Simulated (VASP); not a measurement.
# RbTlS (P4/nmm) in VASP: single point with PBE

Aim: the single point of RbTlS with PBE.

All numbers are computed with VASP 6.6.1; they aren't measurements. Logs are shortened: lines on timing, memory, paths and dates and some standing lists are left out, and cuts for length are marked.

### Step 1. The cell of the first run

Symmetry: P4/nmm, No. 129, tetragonal system. The conventional cell has a = 5.409 Å, b = 5.409 Å, c = 7.576 Å, α = 90.00°, β = 90.00°, γ = 90.00°. Within 4.4 Å of Rb (site symmetry -4m2) lie 4 S at 3.35 Å and 2 Tl at 3.79 Å and 4 Rb at 3.82 Å. Tl (site symmetry -4m2) has 4 S at 3.26 Å and 2 Rb at 3.79 Å and 4 Tl at 3.82 Å within 4.3 Å. S (site symmetry 4mm) has 4 Tl at 3.26 Å and 4 Rb at 3.35 Å within 4.3 Å.

The cell was generated, and may not be a known phase.

### Step 2. Single point, PBE

File INCAR:

```
SYSTEM = RbTlS
PREC = Accurate
ENCUT = 500
EDIFF = 1E-6
ISMEAR = 0
SIGMA = 0.15
LREAL = .False.
LASPH = .True.
NELM = 120
ALGO = Normal
ISIF = 2
LWAVE = .False.
LCHARG = .True.
GGA = PE
LELF = .True.
LVHAR = .True.
NBANDS = 37
GGA_COMPAT = .False.
```

File KPOINTS:

```
Automatic mesh
0
Gamma
  3 3 2
  0 0 0
```

File POSCAR:

```
RbTlS
1.0
    5.4093239183      0.0000000000      0.0000000000
    0.0000000000      5.4093239183      0.0000000000
    0.0000000000      0.0000000000      7.5764578460
Rb Tl S
2 2 2
Direct
    0.5000000000      0.5000000000      0.0000000000
    0.0000000000      0.0000000000      0.0000000000
    0.5000000000      0.5000000000      0.5000000000
    0.0000000000      0.0000000000      0.5000000000
    0.5000000000      0.0000000000      0.2605137909
    0.0000000000      0.5000000000      0.7394862091
```

Potentials or basis: VASP PAW PBE potentials, release 64 (Rb_sv, Tl_d, S).

On the command line:

```
> cat potpaw_PBE.64/Rb_sv/POTCAR potpaw_PBE.64/Tl_d/POTCAR potpaw_PBE.64/S/POTCAR > POTCAR
> mpirun -np 1 vasp_std > vasp.out
```

OUTCAR:

```text
SYSTEM = RbTlS
   PREC = Accurate
   ENCUT = 500
   EDIFF = 1E-6
   ISMEAR = 0
   LREAL = .False.
   LASPH = .True.
   NELM = 120
   ISIF = 2
   GGA = PE

 ion  position               nearest neighbor table
   1  0.500  0.500  0.000-   5 3.35   6 3.35   5 3.35   6 3.35   3 3.79   3 3.79   2 3.82   2 3.82
                             2 3.82   2 3.82
   2  0.000  0.000  0.000-   5 3.35   6 3.35   6 3.35   5 3.35   4 3.79   4 3.79   1 3.82   1 3.82
                             1 3.82   1 3.82
   3  0.500  0.500  0.500-   5 3.26   6 3.26   5 3.26   6 3.26   1 3.79   1 3.79   4 3.82   4 3.82
                             4 3.82   4 3.82
   4  0.000  0.000  0.500-   5 3.26   6 3.26   6 3.26   5 3.26   2 3.79   2 3.79   3 3.82   3 3.82
                             3 3.82   3 3.82
   5  0.500  0.000  0.261-   3 3.26   4 3.26   3 3.26   4 3.26   1 3.35   1 3.35   2 3.35   2 3.35

   6  0.000  0.500  0.739-   3 3.26   4 3.26   4 3.26   3 3.26   2 3.35   1 3.35   1 3.35   2 3.35

  LATTYP: Found a simple tetragonal cell.
 ALAT       =     5.4093239183
 C/A-ratio  =     1.4006293504

  Lattice vectors:

 A1 = (   5.4093239183,   0.0000000000,   0.0000000000)
 A2 = (   0.0000000000,   5.4093239183,   0.0000000000)
 A3 = (   0.0000000000,   0.0000000000,   7.5764578460)

Analysis of symmetry for initial positions (statically):
=====================================================================
 Subroutine PRICEL returns:
 Original cell was already a primitive cell.

 Routine SETGRP: Setting up the symmetry group for a
 simple tetragonal supercell.

 Subroutine GETGRP returns: Found 16 space group operations
 (whereof  8 operations were pure point group operations)
 out of a pool of 16 trial point group operations.

The static configuration has the point symmetry D_2d.
 The point group associated with its full space group is D_4h.

Analysis of symmetry for dynamics (positions and initial velocities):
=====================================================================
 Subroutine PRICEL returns:
 Original cell was already a primitive cell.

 Routine SETGRP: Setting up the symmetry group for a
 simple tetragonal supercell.

 Subroutine GETGRP returns: Found 16 space group operations
 (whereof  8 operations were pure point group operations)
 out of a pool of 16 trial point group operations.

The dynamic configuration has the point symmetry D_2d.
 The point group associated with its full space group is D_4h.

 Subroutine INISYM returns: Found 16 space group operations
 (whereof  8 operations are pure point group operations),
 and found     1 'primitive' translations

----------------------------------------------------------------------------------------

                                     Primitive cell

  volume of cell :     221.6931

  direct lattice vectors                    reciprocal lattice vectors
     5.409323918  0.000000000  0.000000000     0.184865986  0.000000000  0.000000000
     0.000000000  5.409323918  0.000000000     0.000000000  0.184865986  0.000000000
     0.000000000  0.000000000  7.576457846     0.000000000  0.000000000  0.131987800

  length of vectors
     5.409323918  5.409323918  7.576457846     0.184865986  0.184865986  0.131987800

  position of ions in fractional coordinates (direct lattice)
     0.500000000  0.500000000  0.000000000
     0.000000000  0.000000000  0.000000000
     0.500000000  0.500000000  0.500000000
     0.000000000  0.000000000  0.500000000
     0.500000000  0.000000000  0.260513791
     0.000000000  0.500000000  0.739486209

  ion indices of the primitive-cell ions
   primitive index   ion index
                 1           1
                 2           2
                 3           3
                 4           4
                 5           5
                 6           6

----------------------------------------------------------------------------------------

 KPOINTS: Automatic mesh

Automatic generation of k-mesh.
 Grid dimensions read from file:
 generate k-points for:    3    3    2

 Generating k-lattice:

  Cartesian coordinates                     Fractional coordinates (reciprocal lattice)
     0.061621995  0.000000000  0.000000000     0.333333333  0.000000000  0.000000000
     0.000000000  0.061621995  0.000000000     0.000000000  0.333333333  0.000000000
     0.000000000  0.000000000  0.065993900     0.000000000  0.000000000  0.500000000

  Length of vectors
     0.061621995  0.061621995  0.065993900

  Shift w.r.t. Gamma in fractional coordinates (k-lattice)
     0.000000000  0.000000000  0.000000000

 Subroutine IBZKPT returns following result:
 ===========================================

 Found      6 irreducible k-points:

 Following reciprocal coordinates:
            Coordinates               Weight
  0.000000  0.000000  0.000000      1.000000
  0.333333  0.000000  0.000000      4.000000
  0.333333  0.333333  0.000000      4.000000
  0.000000  0.000000  0.500000      1.000000
  0.333333  0.000000  0.500000      4.000000
  0.333333  0.333333  0.500000      4.000000
   k-points           NKPTS =      6   k-points in BZ     NKDIM =      6   number of bands    NBANDS=     37
   number of dos      NEDOS =    301   number of ions     NIONS =      6
   total plane-waves  NPLWV =  89600
   dimension x,y,z NGX =    40 NGY =   40 NGZ =   56
   dimension x,y,z NGXF=    80 NGYF=   80 NGZF=  112
   ions per type =               2   2   2
   NGX,Y,Z   is equivalent  to a cutoff of  12.29, 12.29, 12.29 a.u.
   NGXF,Y,Z  is equivalent  to a cutoff of  24.59, 24.59, 24.58 a.u.
 SYSTEM =  RbTlS
   PREC   = accura    normal or accurate (medium, high low for compatibility)
   ISTART =      0    job   : 0-new  1-cont  2-samecut
   ICHARG =      2    charge: 1-file 2-atom 10-const
   ISPIN  =      1    spin polarized calculation?
   LNONCOLLINEAR =      F non collinear calculations
   LSORBIT =      F    spin-orbit coupling
   LASPH  =      T    aspherical Exc in radial PAW
   ENCUT  =  500.0 eV  36.75 Ry    6.06 a.u.   9.86  9.86 13.81*2*pi/ulx,y,z
   NELM   =    120;   NELMIN=  2; NELMDL= -5     # of ELM steps
   EDIFF  = 0.1E-05   stopping-criterion for ELM
   LREAL  =      F    real-space projection
   EDIFFG = 0.1E-04   stopping-criterion for IOM
   NSW    =      0    number of steps for IOM
   IBRION =     -1    ionic relax: 0-MD 1-quasi-New 2-CG
   NFREE  =      0    steps in history (QN), initial steepest desc. (CG)
   ISIF   =      2    stress and relaxation
   ISYM   =      2    0-nonsym 1-usesym 2-fastsym
   POTIM  = 0.5000    time-step for ionic-motion
   TEBEG  =    0.0;   TEEND  =   0.0 temperature during run
   PSTRESS=    0.0 pullay stress
   NELECT =      56.0000    total number of electrons
   NUPDOWN=      -1.0000    fix difference up-down
   EMIN   =  10.00;   EMAX   =-10.00  energy-range for DOS
   EFERMI =   0.00;   METHOD = LEGACY
   ISMEAR =     0;   SIGMA  =   0.15  broadening in eV -4-tet -1-fermi 0-gaus
   EFERMI_NEDOS =   21; number of points for ismear=-14 and -15
   IALGO  =     38    algorithm
   IMIX   =      4    mixing-type and parameters
     AMIX     =   0.40;   BMIX     =  1.00
     AMIX_MAG =   1.60;   BMIX_MAG =  1.00
  volume/ion in A,a.u.               =      36.95       249.34
  Fermi-wavevector in a.u.,A,eV,Ry     =   1.034872  1.955625 14.571306  1.070961
  Thomas-Fermi vector in A             =   2.169188
   LORBIT       =      0    0 simple, 1 ext, 2 COOP (PROOUT), +10 PAW based schemes
   GGA     = PE    functional components
   LHFCALC =     F    Hartree Fock is set to
   AEXX    =    0.0000 exact exchange contribution
   IVDW    =     0    specifies the selected vdW correction
   LEPSILON=     F    determine dielectric tensor
   LRPA    =     F    only Hartree local field effects (RPA)
 non-spin polarized calculation
 Gauss-broadening in eV      SIGMA  =   0.15
  energy-cutoff  :      500.00
  volume of cell :      221.69
 maximum number of plane-waves:      5648
 NGX is ok and might be reduce to    40
   NGX = 19   NGY = 19   NGZ = 27

 number of electron      55.9999994 magnetization

 Free energy of the ion-electron system (eV)
  ---------------------------------------------------
  ext. energy  EPLUGINS =         0.00000000
  ---------------------------------------------------
  free energy    TOTEN  =       -18.23418932 eV

  energy without entropy =      -18.23418685  energy(sigma->0) =      -18.23418808

 E-fermi :   2.2163     XC(G=0):  -7.7768

 val. band max:        1.7515086989   @ k =   0.3333   0.3333   0.5000
 cond. band min:       2.6479008308   @ k =   0.0000   0.0000   0.5000
 fundamental gap:      0.8963921318
 Fermi energy:         2.2162656192

 k-point     1 :       0.0000    0.0000    0.0000
  band No.  band energies     occupation
      1     -25.2141      2.00000
      2     -25.1238      2.00000
      3      -9.7894      2.00000
      4      -9.5934      2.00000
      5      -9.5934      2.00000
      6      -9.2005      2.00000
[... 29 lines left out ...]
     36       6.8245      0.00000
     37       6.8245      0.00000

 k-point     2 :       0.3333    0.0000    0.0000
  band No.  band energies     occupation
      1     -25.1912      2.00000
      2     -25.1461      2.00000
      3      -9.7889      2.00000
      4      -9.5430      2.00000
      5      -9.4707      2.00000
      6      -9.4247      2.00000
[... 29 lines left out ...]
     36       6.9176      0.00000
     37       7.4565      0.00000

 k-point     3 :       0.3333    0.3333    0.0000
  band No.  band energies     occupation
      1     -25.1794      2.00000
      2     -25.1568      2.00000
      3      -9.9267      2.00000
      4      -9.8188      2.00000
      5      -9.3986      2.00000
      6      -9.2711      2.00000
[... 29 lines left out ...]
     36       6.7660      0.00000
     37       7.2201      0.00000

 k-point     4 :       0.0000    0.0000    0.5000
  band No.  band energies     occupation
      1     -25.2141      2.00000
      2     -25.1237      2.00000
      3      -9.8365      2.00000
      4      -9.5978      2.00000
      5      -9.5978      2.00000
      6      -9.3154      2.00000
[... 29 lines left out ...]
     36       7.2601      0.00000
     37       7.2601      0.00000

 k-point     5 :       0.3333    0.0000    0.5000
  band No.  band energies     occupation
      1     -25.1912      2.00000
      2     -25.1460      2.00000
      3      -9.8143      2.00000
      4      -9.5654      2.00000
      5      -9.4751      2.00000
      6      -9.4563      2.00000
[... 29 lines left out ...]
     36       6.4017      0.00000
     37       6.9142      0.00000

 k-point     6 :       0.3333    0.3333    0.5000
  band No.  band energies     occupation
      1     -25.1794      2.00000
      2     -25.1568      2.00000
      3      -9.9402      2.00000
      4      -9.8284      2.00000
      5      -9.4491      2.00000
      6      -9.3528      2.00000
[... 29 lines left out ...]
     36       6.7001      0.00000
     37       6.8220      0.00000

------------------------ aborting loop because EDIFF is reached ----------------------------------------

  FORCE on cell =-STRESS in cart. coord.  units (eV):
  Direction    XX          YY          ZZ          XY          YZ          ZX
  --------------------------------------------------------------------------------------
  -------------------------------------------------------------------------------------
  Total       -0.0334212     -0.0334212      0.0152169      0.0000000      0.0000000      0.0000000
  in kB       -0.2415355     -0.2415355      0.1099725      0.0000000      0.0000000      0.0000000
  external PRESSURE =      -0.1243662 kB  Pullay stress =       0.0000000 kB

 VOLUME and BASIS-vectors are now :
 -----------------------------------------------------------------------------
  energy-cutoff  :      500.00
  volume of cell :      221.69
      direct lattice vectors                 reciprocal lattice vectors
     5.409323918  0.000000000  0.000000000     0.184865986  0.000000000  0.000000000
     0.000000000  5.409323918  0.000000000     0.000000000  0.184865986  0.000000000
     0.000000000  0.000000000  7.576457846     0.000000000  0.000000000  0.131987800

 POSITION                                       TOTAL-FORCE (eV/Angst)
 -----------------------------------------------------------------------------------
      2.70466      2.70466      0.00000         0.000000      0.000000      0.000000
      0.00000      0.00000      0.00000         0.000000     -0.000000      0.000000
      2.70466      2.70466      3.78823         0.000000     -0.000000      0.000000
      0.00000      0.00000      3.78823         0.000000      0.000000      0.000000
      2.70466      0.00000      1.97377         0.000000      0.000000      0.004576
      0.00000      2.70466      5.60269         0.000000      0.000000     -0.004576
 -----------------------------------------------------------------------------------
    total drift:                               -0.000000      0.000000     -0.000000

  FREE ENERGIE OF THE ION-ELECTRON SYSTEM (eV)
  ---------------------------------------------------
  free  energy   TOTEN  =       -18.2341893152 eV

  energy  without entropy=      -18.2341868488  energy(sigma->0) =      -18.23418808
```

Run time: 74 s. Hardware: 1 thread of Intel Xeon 8481C, shared host; peak memory 0.3 GiB.

What came out:

```
Free energy            : -18.2342 eV
Pressure               : 0.0 GPa
Largest force          : 0.005 eV/Å
Band gap on the k mesh : 0.90 eV (least direct gap 1.28 eV)
```

Forces on the atoms (eV/Å):
```
Rb   0.000  0.000  0.000
Rb   0.000  0.000  0.000
Tl   0.000  0.000  0.000
Tl   0.000  0.000  0.000
S    0.000  0.000  0.005
S    0.000  0.000 -0.005
```

Levels at points of the mesh, in eV from the valence-band top:
```csv
k point,band 25,band 26,band 27,band 28,band 29,band 30,band 31,band 32
"(0.00, 0.00, 0.00)",-1.18,-1.12,-1.12,-0.88,1.56,2.88,2.88,3.40
"(0.00, 0.00, 0.50)",-1.37,-0.95,-0.95,-0.39,0.90,2.54,2.89,2.89
```

Caveat: spin-orbit coupling is left out, which moves the levels of the heavy elements. A k mesh can miss the band edges.
